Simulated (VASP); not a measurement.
# Al2Ru (I4/mmm) in VASP: notebook

Runs on Al2Ru. Level: PBEsol. Tasks: single point, relaxation of cell and atoms.

All numbers are computed with VASP 6.6.1; they aren't measurements. Logs are shortened: lines on timing, memory, paths and dates and some standing lists are left out, and cuts for length are marked.

### Step 1. The cell of the first run

It takes space group I4/mmm (No. 139, tetragonal). The conventional cell has a = 3.215 Å, b = 3.215 Å, c = 8.676 Å, α = 90.00°, β = 90.00°, γ = 90.00°. Al (site symmetry 4mm) has 5 Ru at 2.65 to 2.97 Å and 9 Al at 2.73 to 3.21 Å within 3.5 Å. Ru (site symmetry 4/mmm) has 10 Al at 2.65 to 2.97 Å and 4 Ru at 3.21 Å within 3.5 Å.

### Step 2. Single point, PBEsol (equal strain along all axes, cell held: +3.0 %, then relaxed in part)

The input, INCAR:

```
ALGO = Fast
EDIFF = 1E-6
ENCUT = 520
GGA = PS
ISIF = 2
ISMEAR = 0
LASPH = T
LCHARG = F
LREAL = F
LWAVE = F
NBANDS = 29
NELM = 80
PREC = Accurate
SIGMA = 0.1
```

The input, KPOINTS:

```
k-points
0
Gamma
  12 12 4
```

The input, POSCAR:

```
Al2Ru
1.0
    3.2149984961      0.0000000000      0.0000000000
    0.0000000000      3.2149984961      0.0000000000
    0.0000000000      0.0000000000      8.6757972759
Al Ru
4 2
Direct
    0.5000000000      0.5000000000      0.1571511548
    0.0000000000      0.0000000000      0.3428488452
    0.0000000000      0.0000000000      0.6571511548
    0.5000000000      0.5000000000      0.8428488452
    0.0000000000      0.0000000000      0.0000000000
    0.5000000000      0.5000000000      0.5000000000
```

Potentials or basis: VASP PAW PBE potentials, release 64 (Al, Ru_pv).

Launch:

```
> cat potpaw_PBE.64/Al/POTCAR potpaw_PBE.64/Ru_pv/POTCAR > POTCAR
> mpirun -np 1 vasp_std > vasp.out
```

OUTCAR:

```text
EDIFF = 1E-6
   ENCUT = 520
   GGA = PS
   ISIF = 2
   ISMEAR = 0
   LASPH = T
   LREAL = F
   NELM = 80
   PREC = Accurate

 ion  position               nearest neighbor table
   1  0.500  0.500  0.157-   5 2.65   5 2.65   5 2.65   5 2.65   4 2.73   2 2.79   2 2.79   2 2.79
                             2 2.79   6 2.97
   2  0.000  0.000  0.343-   6 2.65   6 2.65   6 2.65   6 2.65   3 2.73   1 2.79   1 2.79   1 2.79
                             1 2.79   5 2.97
   3  0.000  0.000  0.657-   6 2.65   6 2.65   6 2.65   6 2.65   2 2.73   4 2.79   4 2.79   4 2.79
                             4 2.79   5 2.97
   4  0.500  0.500  0.843-   5 2.65   5 2.65   5 2.65   5 2.65   1 2.73   3 2.79   3 2.79   3 2.79
                             3 2.79   6 2.97
   5  0.000  0.000  0.000-   1 2.65   4 2.65   1 2.65   4 2.65   1 2.65   4 2.65   1 2.65   4 2.65
                             3 2.97   2 2.97
   6  0.500  0.500  0.500-   2 2.65   3 2.65   2 2.65   3 2.65   2 2.65   3 2.65   2 2.65   3 2.65
                             1 2.97   4 2.97

  LATTYP: Found a simple tetragonal cell.
 ALAT       =     3.2149984961
 C/A-ratio  =     2.6985385176

  Lattice vectors:

 A1 = (   3.2149984961,   0.0000000000,   0.0000000000)
 A2 = (   0.0000000000,   3.2149984961,   0.0000000000)
 A3 = (   0.0000000000,   0.0000000000,   8.6757972759)

Analysis of symmetry for initial positions (statically):
=====================================================================
 Subroutine PRICEL returns following result:

  LATTYP: Found a body centered tetragonal cell.
 ALAT       =     3.2149984961
 C/A-ratio  =     2.6985385176

  Lattice vectors:

 A1 = (  -1.6074992481,   1.6074992481,   4.3378986380)
 A2 = (   1.6074992481,  -1.6074992481,   4.3378986380)
 A3 = (   1.6074992481,   1.6074992481,  -4.3378986380)

   2 primitive cells build up your supercell.

 Routine SETGRP: Setting up the symmetry group for a
 simple tetragonal supercell.

 Subroutine GETGRP returns: Found 16 space group operations
 (whereof 16 operations were pure point group operations)
 out of a pool of 16 trial point group operations.

The static configuration has the point symmetry D_4h.

Analysis of symmetry for dynamics (positions and initial velocities):
=====================================================================
 Subroutine PRICEL returns following result:

  LATTYP: Found a body centered tetragonal cell.
 ALAT       =     3.2149984961
 C/A-ratio  =     2.6985385176

  Lattice vectors:

 A1 = (  -1.6074992481,   1.6074992481,   4.3378986380)
 A2 = (   1.6074992481,  -1.6074992481,   4.3378986380)
 A3 = (   1.6074992481,   1.6074992481,  -4.3378986380)

   2 primitive cells build up your supercell.

 Routine SETGRP: Setting up the symmetry group for a
 simple tetragonal supercell.

 Subroutine GETGRP returns: Found 16 space group operations
 (whereof 16 operations were pure point group operations)
 out of a pool of 16 trial point group operations.

The dynamic configuration has the point symmetry D_4h.

 Subroutine INISYM returns: Found 16 space group operations
 (whereof 16 operations are pure point group operations),
 and found     2 'primitive' translations

----------------------------------------------------------------------------------------

                                     Primitive cell

  volume of cell :      44.8375

  direct lattice vectors                    reciprocal lattice vectors
    -1.607499248  1.607499248  4.337898638     0.000000000  0.311042136  0.115263182
     1.607499248 -1.607499248  4.337898638     0.311042136  0.000000000  0.115263182
     1.607499248  1.607499248 -4.337898638     0.311042136  0.311042136  0.000000000

  length of vectors
     4.897496530  4.897496530  4.897496530     0.331711941  0.331711941  0.439880007

  position of ions in fractional coordinates (direct lattice)
     0.657151155  0.657151155  1.000000000
     0.342848845  0.342848845  1.000000000
     1.000000000  1.000000000  1.000000000

  ion indices of the primitive-cell ions
   primitive index   ion index
                 1           1
                 2           4
                 3           6

----------------------------------------------------------------------------------------

 KPOINTS: k-points

Automatic generation of k-mesh.
 Grid dimensions read from file:
 generate k-points for:   12   12    4

 Generating k-lattice:

  Cartesian coordinates                     Fractional coordinates (reciprocal lattice)
     0.025920178  0.000000000  0.000000000     0.083333333  0.000000000  0.000000000
     0.000000000  0.025920178  0.000000000     0.000000000  0.083333333  0.000000000
     0.000000000  0.000000000  0.028815795     0.000000000  0.000000000  0.250000000

  Length of vectors
     0.025920178  0.025920178  0.028815795

  Shift w.r.t. Gamma in fractional coordinates (k-lattice)
     0.000000000  0.000000000  0.000000000

 Subroutine IBZKPT returns following result:
[... 34 lines left out ...]
   EDIFF  = 0.1E-05   stopping-criterion for ELM
   LREAL  =      F    real-space projection
   EDIFFG = 0.1E-04   stopping-criterion for IOM
   NSW    =      0    number of steps for IOM
   IBRION =     -1    ionic relax: 0-MD 1-quasi-New 2-CG
   NFREE  =      0    steps in history (QN), initial steepest desc. (CG)
   ISIF   =      2    stress and relaxation
   ISYM   =      2    0-nonsym 1-usesym 2-fastsym
   POTIM  = 0.5000    time-step for ionic-motion
   TEBEG  =    0.0;   TEEND  =   0.0 temperature during run
   PSTRESS=    0.0 pullay stress
   NELECT =      40.0000    total number of electrons
   NUPDOWN=      -1.0000    fix difference up-down
   EMIN   =  10.00;   EMAX   =-10.00  energy-range for DOS
   EFERMI =   0.00;   METHOD = LEGACY
   ISMEAR =     0;   SIGMA  =   0.10  broadening in eV -4-tet -1-fermi 0-gaus
   EFERMI_NEDOS =   21; number of points for ismear=-14 and -15
   IALGO  =     68    algorithm
   IMIX   =      4    mixing-type and parameters
     AMIX     =   0.40;   BMIX     =  1.00
     AMIX_MAG =   1.60;   BMIX_MAG =  1.00
  volume/ion in A,a.u.               =      14.95       100.86
  Fermi-wavevector in a.u.,A,eV,Ry     =   1.250848  2.363760 21.287955  1.564621
  Thomas-Fermi vector in A             =   2.384823
   LORBIT       =      0    0 simple, 1 ext, 2 COOP (PROOUT), +10 PAW based schemes
   GGA     = PS    functional components
   LHFCALC =     F    Hartree Fock is set to
   AEXX    =    0.0000 exact exchange contribution
   IVDW    =     0    specifies the selected vdW correction
   LEPSILON=     F    determine dielectric tensor
   LRPA    =     F    only Hartree local field effects (RPA)
 non-spin polarized calculation
 RMM-DIIS sequential band-by-band and
 Gauss-broadening in eV      SIGMA  =   0.10
  energy-cutoff  :      520.00
  volume of cell :       89.67
 maximum number of plane-waves:      2456
 NGX is ok and might be reduce to    24
   NGX = 11   NGY = 11   NGZ = 33

 number of electron      40.0000009 magnetization

 Free energy of the ion-electron system (eV)
  ---------------------------------------------------
  ext. energy  EPLUGINS =         0.00000000
  ---------------------------------------------------
  free energy    TOTEN  =       -40.32837475 eV

  energy without entropy =      -40.32315056  energy(sigma->0) =      -40.32576266

 E-fermi :   9.4051     XC(G=0): -11.6185

 val. band max:        9.3397615872   @ k =   0.1667   0.1667   0.0000
 cond. band min:       9.4085876996   @ k =   0.3333   0.3333   0.0000
 fundamental gap:      0.0688261124
 Fermi energy:         9.4051345393

 k-point     1 :       0.0000    0.0000    0.0000
  band No.  band energies     occupation
      1     -33.1133      2.00000
      2     -33.1133      2.00000
      3     -33.1132      2.00000
      4     -33.1132      2.00000
      5     -33.0013      2.00000
      6     -32.9999      2.00000
[... 21 lines left out ...]
     28      15.2581      0.00000
     29      15.5240      0.00000

 k-point     2 :       0.0833    0.0000    0.0000
  band No.  band energies     occupation
      1     -33.1196      2.00000
      2     -33.1195      2.00000
      3     -33.1127      2.00000
      4     -33.1127      2.00000
      5     -33.0006      2.00000
      6     -32.9992      2.00000
[... 696 lines left out ...]
 k-point    24 :       0.4167    0.3333    0.0000
  band No.  band energies     occupation
      1     -33.1930      2.00000
      2     -33.1930      2.00000
      3     -33.1744      2.00000
      4     -33.1744      2.00000
      5     -32.9851      2.00000
      6     -32.9850      2.00000
[... 21 lines left out ...]
     28      13.9132      0.00000
     29      14.3703      0.00000

 [... further k-points ...]

------------------------ aborting loop because EDIFF is reached ----------------------------------------

  FORCE on cell =-STRESS in cart. coord.  units (eV):
  Direction    XX          YY          ZZ          XY          YZ          ZX
  --------------------------------------------------------------------------------------
  -------------------------------------------------------------------------------------
  Total       -7.4210020     -7.4210020     -6.9502706      0.0000000      0.0000000      0.0000000
  in kB     -132.5873796   -132.5873796   -124.1770533      0.0000000      0.0000000      0.0000000
  external PRESSURE =    -129.7839375 kB  Pullay stress =       0.0000000 kB

 VOLUME and BASIS-vectors are now :
 -----------------------------------------------------------------------------
  energy-cutoff  :      520.00
  volume of cell :       89.67
      direct lattice vectors                 reciprocal lattice vectors
     3.214998496  0.000000000  0.000000000     0.311042136  0.000000000  0.000000000
     0.000000000  3.214998496  0.000000000     0.000000000  0.311042136  0.000000000
     0.000000000  0.000000000  8.675797276     0.000000000  0.000000000  0.115263182

 POSITION                                       TOTAL-FORCE (eV/Angst)
 -----------------------------------------------------------------------------------
      1.60750      1.60750      1.36341        -0.000000      0.000000      0.001498
      0.00000      0.00000      2.97449        -0.000000      0.000000     -0.001498
      0.00000      0.00000      5.70131        -0.000000      0.000000      0.001498
      1.60750      1.60750      7.31239         0.000000      0.000000     -0.001498
      0.00000      0.00000      0.00000        -0.000000     -0.000000      0.000000
      1.60750      1.60750      4.33790         0.000000      0.000000      0.000000
 -----------------------------------------------------------------------------------
    total drift:                                0.000000      0.000000      0.000000

  FREE ENERGIE OF THE ION-ELECTRON SYSTEM (eV)
  ---------------------------------------------------
  free  energy   TOTEN  =       -40.3283747537 eV

  energy  without entropy=      -40.3231505569  energy(sigma->0) =      -40.32576266
```

It took 87 s on 1 thread of Intel Xeon 6975P-C (Granite Rapids), shared host; peak memory 0.31 GiB.

Results:

```yaml
Free_energy: -40.3284 eV
Pressure: -13.0 GPa
Band_gap_on_the_k_mesh: zero (bands 20 and 21 overlap by 0.20 eV)
```

Caveat: the cell differs from its parent crystal (equal strain along all axes, cell held: +3.0 %, then relaxed in part); the cell stands under tension; the PAW data sets were made with another functional, which shifts forces and pressure a little.

### Step 3. Relaxation of cell and atoms, PBEsol

This run uses another cell than the first one, of 13.68 Å³/atom.

The input, INCAR:

```
SYSTEM = Al2Ru
PREC     = Accurate       ! precision mode
ENCUT    = 500            ! plane-wave cutoff, eV
EDIFF    = 1E-7           ! SCF threshold, eV
ISMEAR   = 0              ! smearing method
SIGMA    = 0.1            ! smearing width, eV
LREAL    = .FALSE.        ! projectors in reciprocal space
LASPH    = .TRUE.         ! aspherical terms in the spheres
NELM     = 120            ! most SCF steps
ALGO     = Normal         ! electronic algorithm
ISIF     = 3              ! what is computed and relaxed
LWAVE    = .FALSE.        ! write WAVECAR
LCHARG   = .FALSE.        ! write CHGCAR
GGA      = PS             ! functional
IBRION   = 2              ! ionic algorithm
NSW      = 80             ! ionic steps
EDIFFG   = -0.015         ! ionic threshold
GGA_COMPAT= .FALSE.      
NELMIN   = 4
```

The input, KPOINTS:

```
Automatic mesh
0
G
  10 8 10
  0 0 0
```

The input, POSCAR:

```
Al2Ru
1.0
   -3.1213577630     -3.1213577630      0.0000000000
   -3.1213577630      3.1213577630      0.0000000000
    1.5606788815      1.5606788815     -4.2115520768
Al Ru
4 2
Direct
    0.8409239175      0.5000000000      0.6818478351
    0.3409239175      0.0000000000      0.6818478351
    0.1590760825      0.5000000000      0.3181521649
    0.6590760825      0.0000000000      0.3181521649
    0.5000000000      0.5000000000      0.0000000000
    1.0000000000      0.0000000000      0.0000000000
```

Potentials or basis: VASP PAW PBE potentials, release 64 (Al, Ru_pv).

Launch:

```
> cat potpaw_PBE.64/Al/POTCAR potpaw_PBE.64/Ru_pv/POTCAR > POTCAR
> mpirun -np 1 vasp_std > vasp.out
```

Wall time 95 s (1 thread of Intel Xeon 6975P-C (Granite Rapids), shared host); peak memory 0.35 GiB.

It converged, with:

* Free energy: -40.6592 eV
* Pressure after relaxing: 0.1 GPa
* Band gap on the k mesh: zero (bands 20 and 21 overlap by 0.14 eV)

Final structure:
```yaml
crystal:
  lattice:
    - [-3.12136, -3.12136, 0.00000]
    - [-3.12136, 3.12136, 0.00000]
    - [1.56068, 1.56068, -4.21155]
  atoms:
    - { symbol: Al, position: [0.84092, 0.50000, 0.68185] }
    - { symbol: Al, position: [0.34092, 0.00000, 0.68185] }
    - { symbol: Al, position: [0.15908, 0.50000, 0.31815] }
    - { symbol: Al, position: [0.65908, 0.00000, 0.31815] }
    - { symbol: Ru, position: [0.50000, 0.50000, 0.00000] }
    - { symbol: Ru, position: [0.00000, 0.00000, 0.00000] }
```

Levels at points of the mesh, in eV from the Fermi level:
| k point | band 18 | band 19 | band 20 | band 21 | band 22 | band 23 |
| --- | --- | --- | --- | --- | --- | --- |
| (0.00, 0.00, 0.00) | -1.28 | -0.98 | -0.36 | 0.25 | 1.82 | 2.02 |
| (0.50, 0.00, 0.00) | -2.46 | -1.28 | -1.28 | 1.23 | 1.23 | 2.38 |
| (0.00, 0.50, 0.00) | -2.59 | 0.14 | 0.14 | 2.41 | 2.41 | 2.71 |
| (0.50, 0.50, 0.00) | -2.58 | -1.44 | -1.44 | 0.56 | 0.56 | 3.06 |
| (0.00, 0.00, 0.50) | -1.28 | -0.96 | -0.36 | 0.25 | 1.82 | 2.02 |
| (0.00, 0.50, 0.50) | -2.34 | -1.48 | -1.48 | 0.33 | 0.33 | 2.03 |

Caveat: the relaxation stopped at its first step, so nothing moved; the PAW data sets were made with another functional, which shifts forces and pressure a little.

### Step 4. Single point, PBEsol (12.86 Å³/atom)

The input, INCAR:

```
SYSTEM = Al2Ru
PREC = Accurate
ENCUT = 520
EDIFF = 1E-7
ISMEAR = 0
SIGMA = 0.1
LREAL = .False.
LASPH = .True.
NELM = 60
ALGO = Fast
ISIF = 2
LWAVE = .False.
LCHARG = .True.
GGA = PS
LELF = .True.
LVHAR = .True.
NBANDS = 17
```

The input, KPOINTS:

```
regular mesh
0
Gamma
  18 18 18
  0 0 0
```

The input, POSCAR:

```
Al2Ru
1.0
   -1.5298785564      1.5298785564      4.1198672408
    1.5298785564     -1.5298785564      4.1198672408
    1.5298785564      1.5298785564     -4.1198672408
Al Ru
2 1
Direct
    0.6603456177      0.6603456177      0.0000000000
    0.3396543823      0.3396543823      0.0000000000
    0.0000000000      0.0000000000      0.0000000000
```

Launch:

```
> cat potpaw_PBE.64/Al/POTCAR potpaw_PBE.64/Ru_pv/POTCAR > POTCAR
> mpirun -np 1 vasp_std > vasp.out
```

Run time: 6.9 min. Hardware: 1 thread of AMD EPYC 9R45 (Zen 5), shared host; peak memory 0.41 GiB.

It converged, with:

```
Free energy            : -20.2355 eV
Pressure               : 12.8 GPa
Band gap on the k mesh : zero (bands 10 and 11 overlap by 0.17 eV)
```

Stress tensor (GPa, compression positive):
```
12.75  0.00  0.00
 0.00 12.75  0.00
 0.00  0.00 12.83
```

Levels at points of the mesh, in eV from the Fermi level:
```
           k point  band 6  band 7  band 8  band 9  band 10  band 11  band 12  band 13  band 14  band 15
(0.00, 0.00, 0.00)   -4.16   -2.14   -2.14   -1.94    -1.00     2.68     4.50     6.40     6.40     6.54
(0.50, 0.00, 0.00)   -4.90   -3.18   -2.84   -2.73    -1.54     0.69     3.38     5.25     7.17     8.77
(0.50, 0.50, 0.00)   -3.69   -3.68   -3.34   -1.25    -0.33     0.35     2.07     2.11     4.88     5.90
(0.50, 0.50, 0.50)   -4.34   -2.87   -1.66   -1.66    -0.97     3.27     3.27     6.32     6.87     8.97
```

Caveat: the cell stands under pressure; the PAW data sets were made with another functional, which shifts forces and pressure a little.

### Step 5. Single point, PBEsol (13.27 Å³/atom)

The input, INCAR:

```
SYSTEM = Al2Ru
PREC = Accurate ; ENCUT = 520
EDIFF = 1E-7 ; ISMEAR = 0
SIGMA = 0.1 ; LREAL = .FALSE.
LASPH = .TRUE. ; NELM = 60
ALGO = Fast ; ISIF = 2
LWAVE = .FALSE. ; LCHARG = .TRUE.
GGA = PS ; LELF = .TRUE.
LVHAR = .TRUE. ; NBANDS = 17
```

The input, KPOINTS:

```
Automatic mesh
0
G
  18 18 18
  0 0 0
```

The input, POSCAR:

```
Al2Ru
1.0
   -1.5457278532      1.5457278532      4.1646158862
    1.5457278532     -1.5457278532      4.1646158862
    1.5457278532      1.5457278532     -4.1646158862
Al Ru
2 1
Direct
    0.6597558472      0.6597558472      0.0000000000
    0.3402441528      0.3402441528      0.0000000000
    0.0000000000      0.0000000000      0.0000000000
```

Launch:

```
> cat potpaw_PBE.64/Al/POTCAR potpaw_PBE.64/Ru_pv/POTCAR > POTCAR
> mpirun -np 1 vasp_std > vasp.out
```

Run time: 6.5 min. Hardware: 1 thread of AMD EPYC 9R45 (Zen 5), shared host; peak memory 0.43 GiB.

The run converged. Its results:

| Item | Value |
| --- | --- |
| Free energy | -20.3068 eV |
| Pressure | 5.9 GPa |
| Band gap on the k mesh | zero (bands 10 and 11 overlap by 0.18 eV) |

Stress tensor (GPa, compression positive):
```
5.87 0.00 0.00
0.00 5.87 0.00
0.00 0.00 5.97
```

Levels at points of the mesh, in eV from the Fermi level:
```
           k point  band 7  band 8  band 9  band 10  band 11  band 12  band 13  band 14
(0.00, 0.00, 0.00)   -2.08   -2.08   -1.94    -0.99     2.55     4.58     6.24     6.24
(0.50, 0.00, 0.00)   -3.06   -2.80   -2.65    -1.49     0.62     3.22     5.20     7.07
(0.50, 0.50, 0.00)   -3.55   -3.22   -1.27    -0.34     0.30     1.94     2.07     4.83
(0.50, 0.50, 0.50)   -2.75   -1.61   -1.61    -0.96     3.19     3.19     6.30     6.70
```

Caveat: the cell stands under pressure; the PAW data sets were made with another functional, which shifts forces and pressure a little.

### Step 6. The runs side by side

| task | cell | k mesh | cutoff (eV) | gap on the mesh (eV) | pressure (GPa) |
| --- | --- | --- | --- | --- | --- |
| single point | a = 3.215, b = 3.215, c = 8.676 Å, 6 atoms, atomic positions A | 12 × 12 × 4 | 520 | none | -13.0 |
| relaxation of cell and atoms | relaxed from a = 4.414, b = 4.414, c = 4.755 Å, angles 90.0, 117.7, 90.0°, 6 atoms, atomic positions B | 10 × 8 × 10 | 500 | none | 0.1 |
| single point | a = 4.653 Å, angles 141.6, 141.6, 55.4°, 3 atoms, atomic positions C | 18 × 18 × 18 | 520 | none | 12.8 |
| single point | a = 4.703 Å, angles 141.6, 141.6, 55.4°, 3 atoms, atomic positions C | 18 × 18 × 18 | 520 | none | 5.9 |

Alike in all rows: level PBEsol; potentials or basis VASP PAW PBE potentials, release 64 (Al, Ru_pv); no spin polarisation; smearing gaussian 0.1 eV.

Caveats: the PAW data sets were made with another functional, which shifts forces and pressure a little; the cell stands under pressure (at least some runs); the cell stands under tension (at least some runs); the relaxation stopped at its first step, so nothing moved (at least some runs).

Total energies depend on the potentials used, so only differences within one code and one set of settings carry meaning.
